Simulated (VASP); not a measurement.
Mg2O, 6 atoms in the cell. The structure is trigonal, space group P-3m1 (No. 164). The conventional cell has a = 3.074 Å, b = 3.074 Å, c = 10.137 Å, α = 90.00°, β = 90.00°, γ = 120.00°. Within 2.8 Å of Mg (site symmetry -3m) lie 6 O at 2.15 Å. Within 2.9 Å of Mg (site symmetry 3m) lie 3 O at 2.17 Å. Within 4.0 Å of Mg (site symmetry -3m) lie 12 Mg at 3.07 to 3.15 Å. O (site symmetry 3m) has 6 Mg at 2.15 to 2.17 Å within 2.8 Å. 

| Quantity | Value |
| --- | --- |
| Program | VASP 6.6.1 |
| Task | single point |
| Functional | PBE |
| Potentials or basis | VASP PAW PBE potentials, release 64 (Mg, O) |
| Cutoff | 600 eV |
| k mesh | 6 × 6 × 2 |
| Occupations | gaussian, width 0.1 eV |
| Spin | no spin polarisation |
| Dipole correction | no |
| Further INCAR settings | ALGO = Normal; EDIFF = 1e-06; NBANDS = 19 |

Potentials or basis: VASP PAW PBE potentials, release 64 (Mg, O).

Launch:

```sh
$ cat potpaw_PBE.64/Mg/POTCAR potpaw_PBE.64/O/POTCAR > POTCAR
$ mpirun -np 1 vasp_std > vasp.out
```

Hardware: 1 thread of Intel Xeon 8481C (shared host).

How long does it take, and how much memory?

Wall time 38 s on 1 thread of Intel Xeon 8481C, on a shared host, peak memory 0.24 GiB. Counts: scf iterations 14, k points 14.
